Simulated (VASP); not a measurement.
# WS2 (P6_3/mmc) in VASP: a series of runs, part 2 of 2

VASP 6.6.1.

## 4. Relaxation of cell and atoms, PBEsol, target pressure 20 GPa, at which the enthalpy is minimised

INCAR

```
  PREC = Accurate
  ENCUT = 600
  EDIFF = 1E-7
  ISMEAR = -1
  SIGMA = 0.05
  LREAL = False
  LASPH = True
  NELM = 100
  ALGO = Normal
  ISIF = 3
  LWAVE = False
  LCHARG = False
  GGA = PS
  IBRION = 2
  NSW = 60
  EDIFFG = -0.01
  PSTRESS = 200.0
```

KPOINTS

```
Automatic mesh
0
Gamma
  10 10 3
```

POSCAR

```
WS2
1.0
    3.1800000000      0.0000000000      0.0000000000
   -1.5900000000      2.7539607840      0.0000000000
    0.0000000000      0.0000000000     12.5000000000
W S
2 4
Direct
    0.6666666667      0.3333333333      0.7500000000
    0.3333333333      0.6666666667      0.2500000000
    0.6666666667      0.3333333333      0.3750000000
    0.3333333333      0.6666666667      0.8750000000
    0.6666666667      0.3333333333      0.1250000000
    0.3333333333      0.6666666667      0.6250000000
```

Started as:

```sh
cat potpaw_PBE.64/W_sv/POTCAR potpaw_PBE.64/S/POTCAR > POTCAR
mpirun -np 1 vasp_std > vasp.out
```

It took 13 min on 1 thread of Intel Xeon 6975P-C (Granite Rapids), shared host; peak memory 0.34 GiB.

Results (log left out):

* Free energy: -49.6521 eV
* Relaxed volume: 14.56 Å³/atom
* Relaxed cell: a = 3.022 Å, b = 3.022 Å, c = 11.042 Å, α = 90.00°, β = 90.00°, γ = 120.00°
* Space group after relaxing (to 0.1 Å): P6_3/mmc (No. 194)
* Energy change on relaxing (the run minimises the enthalpy): +146.7 meV/atom
* Ionic steps: 15
* Pressure after relaxing: 20.0 GPa
* Largest force after relaxing: 0.009 eV/Å
* Band gap on the k mesh: 0.20 eV (least direct gap 1.62 eV)

Forces in eV/Å, atoms in the order of the input:
```
W    0.000  0.000  0.000
W    0.000  0.000  0.000
S    0.000  0.000 -0.009
S    0.000  0.000 -0.009
S    0.000  0.000  0.009
S    0.000  0.000  0.009
```

Stress tensor (GPa, compression positive):
```
19.96  0.00  0.00
 0.00 19.96  0.00
 0.00  0.00 20.07
```

Step by step:
```
step  energy change (eV)  largest force (eV/Å)  pressure (GPa)  volume (Å³)
   1              0.0000                0.1341           -2.56       109.47
   2             11.1372               11.8554          144.53        73.59
   3              0.4076                1.8471           16.86        99.09
   4              0.5060                2.0522           19.03        98.22
   5              0.5456                2.1299           19.84        97.90
   6              0.6813                0.8329           20.09        92.86
   7              0.8704                0.3808           20.55        91.06
   8              0.7902                0.0409           19.06        88.66
   9              0.8893                0.2224           19.10        87.33
  10              0.8990                0.2407           19.12        87.25
  11              1.0344                0.4128           24.40        86.29
  12              0.9329                0.0426           20.70        86.95
  13              0.8638                0.0074           19.69        87.49
  14              0.8851                0.0187           20.01        87.32
  15              0.8801                0.0095           20.00        87.36
```

Final structure:
```
CELL_PARAMETERS angstrom
3.02238 0.00000 0.00000
-1.51119 2.61746 0.00000
0.00000 0.00000 11.04249
ATOMIC_POSITIONS crystal
W 0.66667 0.33333 0.75000
W 0.33333 0.66667 0.25000
S 0.66667 0.33333 0.39340
S 0.33333 0.66667 0.89340
S 0.66667 0.33333 0.10660
S 0.33333 0.66667 0.60660
```

Levels at points of the mesh, in eV from the valence-band top:
| k point | band 24 | band 25 | band 26 | band 27 | band 28 | band 29 |
| --- | --- | --- | --- | --- | --- | --- |
| (0.00, 0.00, 0.00) | -2.29 | -0.83 | 0.00 | 1.83 | 1.83 | 2.12 |
| (0.50, 0.00, 0.00) | -2.55 | -2.06 | -1.72 | 2.08 | 2.47 | 2.59 |

Caveat: the cell is relaxed towards a set pressure, so the run minimises the enthalpy, not the energy; the volume moved by over 15 % at a fixed basis, so the end points are rough; the PAW data sets were made with another functional, which shifts forces and pressure a little; spin-orbit coupling is left out, which moves the levels of the heavy elements.

## 5. Relaxation of cell and atoms, revPBE

POSCAR is that of step 4.

INCAR.step1

```
SYSTEM = WS2
ALGO = Normal
EDIFF = 1E-7
EDIFFG = -0.005
EFERMI = MIDGAP
ENCUT = 500
GGA = RE
GGA_COMPAT = .FALSE.
IBRION = 2
ISIF = 3
ISMEAR = 0
LASPH = .TRUE.
LCHARG = .FALSE.
LREAL = .FALSE.
LWAVE = .FALSE.
NELM = 120
NELMIN = 4
NSW = 60
PREC = Accurate
SIGMA = 0.03
```

INCAR.step3

```
SYSTEM = WS2
ALGO = Normal
EDIFF = 1E-7
EFERMI = MIDGAP
ENCUT = 500
GGA = RE
GGA_COMPAT = .FALSE.
ISIF = 2
ISMEAR = 0
LASPH = .TRUE.
LCHARG = .FALSE.
LREAL = .FALSE.
LWAVE = .FALSE.
NELM = 120
PREC = Accurate
SIGMA = 0.03
```

KPOINTS

```
k-points
0
Gamma
  8 8 2
```

Potentials or basis: VASP PAW PBE potentials, release 64 (W_sv_GW, S_GW).

Started as:

```sh
cat potpaw_PBE.64/W_sv_GW/POTCAR potpaw_PBE.64/S_GW/POTCAR > POTCAR
cp INCAR.step1 INCAR
cp POSCAR.step1 POSCAR
mpirun -np 1 vasp_std > vasp.out
cp CONTCAR POSCAR
mpirun -np 1 vasp_std > vasp.out
cp CONTCAR POSCAR
cp INCAR.step3 INCAR
mpirun -np 1 vasp_std > vasp.out
```

Wall time 52 min (1 thread of Intel Xeon Platinum 8488C (Sapphire Rapids), shared host); peak memory 0.3 GiB.

It converged, with:

```
Free energy                           : -49.3587 eV
Relaxed volume                        : 22.10 Å³/atom
Relaxed cell                          : a = 3.200 Å, b = 3.200 Å, c = 14.956 Å, α = 90.00°, β = 90.00°, γ = 120.00°
Space group after relaxing (to 0.1 Å) : P6_3/mmc (No. 194)
Energy gained by relaxing             : 38.3 meV/atom
Ionic steps                           : 32
Pressure after relaxing               : 0.0 GPa
Largest force after relaxing          : 0.004 eV/Å
Band gap on the k mesh                : 1.85 eV (least direct gap 2.20 eV)
```

Forces in eV/Å, atoms in the order of the input:
```
W    0.000  0.000  0.000
W    0.000  0.000  0.000
S    0.000  0.000  0.004
S    0.000  0.000  0.004
S    0.000  0.000 -0.004
S    0.000  0.000 -0.004
```

Step by step:
| step | energy change (eV) | largest force (eV/Å) | pressure (GPa) | volume (Å³) |
| --- | --- | --- | --- | --- |
| 1 | 0.0000 | 0.1954 | 3.75 | 109.47 |
| 2 | -0.0285 | 0.2694 | 0.11 | 111.75 |
| 3 | -0.0690 | 0.1041 | -0.13 | 114.87 |
| 4 | -0.0979 | 0.1380 | -0.23 | 120.05 |
| 5 | -0.1372 | 0.1345 | -0.77 | 123.89 |
| 6 | -0.1441 | 0.2110 | -0.76 | 125.64 |
| 7 | -0.1492 | 0.0422 | 0.50 | 125.73 |
| 8 | -0.1546 | 0.0824 | 0.49 | 128.07 |
| 9 | -0.1564 | 0.0248 | -0.25 | 129.26 |
| 10 | -0.1580 | 0.0737 | -0.22 | 129.89 |
| 11 | -0.1582 | 0.0889 | -0.21 | 130.11 |
| 12 | -0.1589 | 0.0204 | 0.23 | 130.11 |
| 13 | -0.1597 | 0.0234 | 0.12 | 130.97 |
| 14 | -0.1599 | 0.0117 | -0.11 | 131.27 |
| 15 | -0.1602 | 0.0255 | -0.05 | 131.38 |
| 16 | -0.1602 | 0.0304 | -0.04 | 131.42 |
| 17 | -0.1603 | 0.0041 | 0.11 | 131.39 |
| 18 | -0.1604 | 0.0093 | 0.04 | 131.77 |
| 19 | -0.1605 | 0.0115 | -0.08 | 131.96 |
| 20 | -0.1606 | 0.0126 | -0.01 | 132.02 |
| 21 | -0.1606 | 0.0128 | 0.01 | 132.04 |
| 22 | -0.1606 | 0.0038 | 0.08 | 132.13 |
| 23 | -0.1607 | 0.0026 | -0.02 | 132.38 |
| 24 | -0.1607 | 0.0007 | -0.02 | 132.53 |
| 25 | -0.1607 | 0.0021 | 0.02 | 132.71 |
| 26 | -0.2299 | 0.0055 | -0.09 | 132.71 |
| 27 | -0.2298 | 0.0313 | 0.17 | 132.46 |
| 28 | -0.2299 | 0.0080 | 0.00 | 132.61 |
| 29 | -0.2299 | 0.0070 | -0.01 | 132.62 |
| 30 | -0.2299 | 0.0073 | -0.01 | 132.62 |
| 31 | -0.2299 | 0.0077 | 0.00 | 132.62 |
| 32 | -0.2299 | 0.0041 | 0.00 | 132.59 |

Final structure:
```yaml
crystal:
  lattice:
    - [3.19952, 0.00000, 0.00000]
    - [-1.59976, 2.77087, 0.00000]
    - [0.00000, 0.00000, 14.95551]
  atoms:
    - { symbol: W, position: [0.66667, 0.33333, 0.75000] }
    - { symbol: W, position: [0.33333, 0.66667, 0.25000] }
    - { symbol: S, position: [0.66667, 0.33333, 0.35518] }
    - { symbol: S, position: [0.33333, 0.66667, 0.85518] }
    - { symbol: S, position: [0.66667, 0.33333, 0.14482] }
    - { symbol: S, position: [0.33333, 0.66667, 0.64482] }
```

Levels at points of the mesh, in eV from the valence-band top:
```
           k point  band 23  band 24  band 25  band 26  band 27  band 28  band 29  band 30
(0.00, 0.00, 0.00)    -1.81    -1.81    -0.36     0.00     2.65     2.65     2.65     2.66
(0.50, 0.00, 0.00)    -1.49    -1.48    -1.10    -1.09     2.60     2.60     3.03     3.08
(0.00, 0.00, 0.50)    -1.81    -1.81    -0.16    -0.16     2.65     2.65     2.66     2.66
(0.50, 0.00, 0.50)    -1.49    -1.49    -1.10    -1.10     2.60     2.60     3.06     3.06
```

Caveat: the volume moved by over 15 % at a fixed basis, so the end points are rough; the PAW data sets were made with another functional, which shifts forces and pressure a little; spin-orbit coupling is left out, which moves the levels of the heavy elements; this functional lacks dispersion, which binds layers or chains, so the pressure and a relaxed spacing across them are unreliable. revPBE gives volumes clearly too large for solids.

## 6. Relaxation of cell and atoms, PBEsol+D4

INCAR

```
SYSTEM = WS2
PREC     = Accurate       ! precision mode
ENCUT    = 600            ! plane-wave cutoff, eV
EDIFF    = 1E-7           ! SCF threshold, eV
ISMEAR   = -1             ! smearing method
SIGMA    = 0.05           ! smearing width, eV
LREAL    = .False.        ! projectors in reciprocal space
LASPH    = .True.         ! aspherical terms in the spheres
NELM     = 80             ! most SCF steps
ALGO     = Normal         ! electronic algorithm
ISIF     = 3              ! what is computed and relaxed
LWAVE    = .False.        ! write WAVECAR
LCHARG   = .False.        ! write CHGCAR
GGA      = PS             ! functional
IVDW     = 13             ! dispersion correction
IBRION   = 2              ! ionic algorithm
NSW      = 60             ! ionic steps
EDIFFG   = -0.01          ! ionic threshold
```

KPOINTS

```
regular mesh
0
Gamma
  10 10 3
  0 0 0
```

POSCAR is that of step 5.

Potentials or basis: VASP PAW PBE potentials, release 64 (W_sv, S).

Started as:

```sh
cat potpaw_PBE.64/W_sv/POTCAR potpaw_PBE.64/S/POTCAR > POTCAR
mpirun -np 1 vasp_std > vasp.out
```

OUTCAR:

```text
SYSTEM = WS2
   PREC = Accurate
   ENCUT = 600
   EDIFF = 1E-7
   ISMEAR = -1
   LREAL = .False.
   LASPH = .True.
   NELM = 80
   ISIF = 3
   GGA = PS
   IVDW = 13
   IBRION = 2
   NSW = 60
   EDIFFG = -0.01

 ion  position               nearest neighbor table
   1  0.667  0.333  0.750-   4 2.41   6 2.41   4 2.41   6 2.41   4 2.41   6 2.41
   2  0.333  0.667  0.250-   3 2.41   5 2.41   3 2.41   5 2.41   3 2.41   5 2.41
   3  0.667  0.333  0.375-   2 2.41   2 2.41   2 2.41
   4  0.333  0.667  0.875-   1 2.41   1 2.41   1 2.41
   5  0.667  0.333  0.125-   2 2.41   2 2.41   2 2.41
   6  0.333  0.667  0.625-   1 2.41   1 2.41   1 2.41

  LATTYP: Found a hexagonal cell.
 ALAT       =     3.1800000000
 C/A-ratio  =     3.9308176101

  Lattice vectors:

 A1 = (   3.1800000000,   0.0000000000,   0.0000000000)
 A2 = (  -1.5900000000,   2.7539607840,   0.0000000000)
 A3 = (   0.0000000000,   0.0000000000,  12.5000000000)

Analysis of symmetry for initial positions (statically):
=====================================================================
 Subroutine PRICEL returns:
 Original cell was already a primitive cell.

 Routine SETGRP: Setting up the symmetry group for a
 hexagonal supercell.

 Subroutine GETGRP returns: Found 24 space group operations
 (whereof 12 operations were pure point group operations)
[... 171 lines left out ...]
  ext. energy  EPLUGINS =         0.00000000
  ---------------------------------------------------
  free energy    TOTEN  =       -50.53216715 eV

  energy without entropy =      -50.53216660  energy(sigma->0) =      -50.53216688

------------------------ aborting loop because EDIFF is reached ----------------------------------------

  DFT-D4 for vdW energy calculation

  Edisp (eV):   -1.49855
[... 117 lines left out ...]
  FREE ENERGIE OF THE ION-ELECTRON SYSTEM (eV)
  ---------------------------------------------------
  free  energy   TOTEN  =       -52.0790870410 eV

  energy  without entropy=      -52.0790864839  energy(sigma->0) =      -52.07908676

[... ionic steps 4 to 14 ...]

--------------------------------------- Ionic step       15  -------------------------------------------

 number of electron      51.9999997 magnetization

------------------------ aborting loop because EDIFF is reached ----------------------------------------
[... 83 lines left out ...]
--------------------------------------- Ionic step       17  -------------------------------------------

 number of electron      51.9999996 magnetization

 Free energy of the ion-electron system (eV)
  ---------------------------------------------------
  ext. energy  EPLUGINS =         0.00000000
  ---------------------------------------------------
  free energy    TOTEN  =       -50.51136616 eV

  energy without entropy =      -50.51136271  energy(sigma->0) =      -50.51136443

 E-fermi :   8.3949     XC(G=0): -11.4036

 val. band max:        8.0097546248   @ k =   0.0000   0.0000   0.0000
 cond. band min:       8.8780724816   @ k =   0.2000   0.2000   0.0000
 fundamental gap:      0.8683178568
 Fermi energy:         8.3948590471

 k-point     1 :       0.0000    0.0000    0.0000
  band No.  band energies     occupation
      1     -66.5759      2.00000
      2     -66.5759      2.00000
      3     -30.8699      2.00000
      4     -30.8698      2.00000
      5     -30.6558      2.00000
      6     -30.6558      2.00000
[... 805 lines left out ...]
     30      10.7997      0.00000
     31      11.3246      0.00000

 [... further k-points ...]

------------------------ aborting loop because EDIFF is reached ----------------------------------------

  DFT-D4 for vdW energy calculation

  Edisp (eV):   -1.61101
[... 29 lines left out ...]
  FREE ENERGIE OF THE ION-ELECTRON SYSTEM (eV)
  ---------------------------------------------------
  free  energy   TOTEN  =       -52.1223755963 eV

  energy  without entropy=      -52.1223721384  energy(sigma->0) =      -52.12237387

 reached required accuracy - stopping structural energy minimisation
```

OSZICAR:

```text
N       E                     dE             d eps       ncg     rms          rms(c)
DAV:   1     0.550656891780E+03    0.55066E+03   -0.31035E+04  1872   0.186E+03
DAV:   2    -0.160822907316E+02   -0.56674E+03   -0.55408E+03  2056   0.473E+02
DAV:   3    -0.522194594463E+02   -0.36137E+02   -0.35148E+02  2163   0.106E+02
[... 188 lines left out ...]
DAV:   3    -0.505113859194E+02    0.79158E-04   -0.19388E-04  2086   0.705E-02    0.368E-02
DAV:   4    -0.505113665375E+02    0.19382E-04   -0.53733E-05  1890   0.423E-02    0.331E-02
DAV:   5    -0.505113659365E+02    0.60102E-06   -0.77043E-06  2051   0.196E-02    0.185E-02
DAV:   6    -0.505113660781E+02   -0.14163E-06   -0.56245E-06  2151   0.122E-02    0.231E-03
DAV:   7    -0.505113661631E+02   -0.84980E-07   -0.78511E-07  1736   0.544E-03
  17 F= -.52122376E+02 E0= -.52122374E+02  d E =-.428028E-03
```

CONTCAR:

```text
WS2
   1.00000000000000
     3.1278119463867573    0.0000000000000000   -0.0000000000000000
    -1.5639059731933787    2.7087646037985791   -0.0000000000000000
    -0.0000000000000000   -0.0000000000000000   12.0096228588915359
  W               S
     2     4
Direct
     0.6666666667000030    0.3333333332999970    0.7500000000000000
     0.3333333332999970    0.6666666667000030    0.2500000000000000
     0.6666666667000030    0.3333333332999970    0.3808595289158378
     0.3333333332999970    0.6666666667000030    0.8808595289158380
     0.6666666667000030    0.3333333332999970    0.1191404710841622
     0.3333333332999970    0.6666666667000030    0.6191404710841620

  0.00000000E+00  0.00000000E+00  0.00000000E+00
  0.00000000E+00  0.00000000E+00  0.00000000E+00
  0.00000000E+00  0.00000000E+00  0.00000000E+00
  0.00000000E+00  0.00000000E+00  0.00000000E+00
  0.00000000E+00  0.00000000E+00  0.00000000E+00
  0.00000000E+00  0.00000000E+00  0.00000000E+00
```

Run time: 25 min. Hardware: 1 thread of Intel Xeon Platinum 8259CL at 2.50GHz (Skylake/Cascade Lake), shared host; peak memory 0.34 GiB.

Results:

* Free energy: -52.1224 eV
* Relaxed volume: 16.96 Å³/atom
* Relaxed cell: a = 3.128 Å, b = 3.128 Å, c = 12.010 Å, α = 90.00°, β = 90.00°, γ = 120.00°
* Space group after relaxing (to 0.1 Å): P6_3/mmc (No. 194)
* Energy gained by relaxing: 15.3 meV/atom
* Ionic steps: 17
* Pressure after relaxing: 0.0 GPa
* Band gap on the k mesh: 0.87 eV (least direct gap 2.21 eV)
* Dispersion energy per atom: -0.269 eV

Step by step:
```
step  energy change (eV)  largest force (eV/Å)  pressure (GPa)  volume (Å³)
   1              0.0000                0.1210           -4.65       109.47
   2              0.1118                1.3511           10.02       101.29
   3             -0.0484                0.3645            0.01       106.48
   4             -0.0634                0.0579           -0.29       105.57
   5             -0.0635                0.0848           -0.27       105.65
   6             -0.0682                0.1023           -0.02       105.12
   7             -0.0790                0.1558            0.78       103.52
   8             -0.0795                0.2631            2.70       100.35
   9             -0.0830                0.2196            1.76       101.88
  10             -0.0844                0.1976            1.62       101.83
  11             -0.0879                0.1320            1.19       101.68
  12             -0.0912                0.0023            0.37       101.38
  13             -0.0912                0.0161            0.26       101.34
  14             -0.0913                0.0140            0.22       101.39
  15             -0.0916                0.0078            0.12       101.55
  16             -0.0916                0.0045           -0.08       101.87
  17             -0.0917                0.0004            0.00       101.75
```

Final structure:
```yaml
crystal:
  lattice:
    - [3.12781, 0.00000, 0.00000]
    - [-1.56391, 2.70876, 0.00000]
    - [0.00000, 0.00000, 12.00962]
  atoms:
    - { symbol: W, position: [0.66667, 0.33333, 0.75000] }
    - { symbol: W, position: [0.33333, 0.66667, 0.25000] }
    - { symbol: S, position: [0.66667, 0.33333, 0.38086] }
    - { symbol: S, position: [0.33333, 0.66667, 0.88086] }
    - { symbol: S, position: [0.66667, 0.33333, 0.11914] }
    - { symbol: S, position: [0.33333, 0.66667, 0.61914] }
```

Levels at points of the mesh, in eV from the valence-band top:
| k point | band 24 | band 25 | band 26 | band 27 | band 28 | band 29 |
| --- | --- | --- | --- | --- | --- | --- |
| (0.00, 0.00, 0.00) | -1.44 | -1.38 | 0.00 | 2.30 | 2.30 | 2.31 |
| (0.50, 0.00, 0.00) | -1.87 | -1.74 | -1.63 | 2.35 | 2.41 | 2.52 |

Caveat: the PAW data sets were made with another functional, which shifts forces and pressure a little; spin-orbit coupling is left out, which moves the levels of the heavy elements. A k mesh can miss the band edges.

## 7. The runs side by side

```tsv
task	level	potentials or basis	cell	k mesh	cutoff (eV)	smearing	dipole correction	tolerance level	purpose	passes	gap on the mesh (eV)	pressure (GPa)	relaxed volume (Å³/atom)	largest force (eV/Å)
single point	PBE	VASP PAW PBE potentials, release 64 (W_sv, S)	as given	17 × 17 × 4	520	fermi-dirac 0.05 eV	no	-	-	-	1.06	2.2	-	0.13
relaxation of cell and atoms	PBEsol	VASP PAW PBE potentials, release 64 (W_sv, S)	relaxed to 10 GPa	10 × 10 × 3	600	fermi-dirac 0.05 eV	no	-	-	-	0.50	10.0	-	-
relaxation of cell and atoms	PBEsol	VASP PAW PBE potentials, release 64 (W_sv, S)	relaxed to 20 GPa	10 × 10 × 3	600	fermi-dirac 0.05 eV	no	-	-	-	0.20	20.0	-	0.01
relaxation of cell and atoms	revPBE	VASP PAW PBE potentials, release 64 (W_sv_GW, S_GW)	relaxed	8 × 8 × 2	500	gaussian 0.03 eV	-	standard	choice of potentials	2	1.85	0.0	22.10	-
relaxation of cell and atoms	PBEsol+D4	VASP PAW PBE potentials, release 64 (W_sv, S)	relaxed	10 × 10 × 3	600	fermi-dirac 0.05 eV	no	-	-	-	0.87	0.0	16.96	-
```

Alike in all rows: no spin polarisation.

Caveats: spin-orbit coupling is left out, which moves the levels of the heavy elements; the PAW data sets were made with another functional, which shifts forces and pressure a little (at least some runs); this functional lacks dispersion, which binds layers or chains, so the pressure and a relaxed spacing across them are unreliable (at least some runs); the cell is relaxed towards a set pressure, so the run minimises the enthalpy, not the energy (at least some runs); the volume moved by over 15 % at a fixed basis, so the end points are rough (at least some runs).

Total energies depend on the potentials used, so only differences within one code and one set of settings carry meaning.
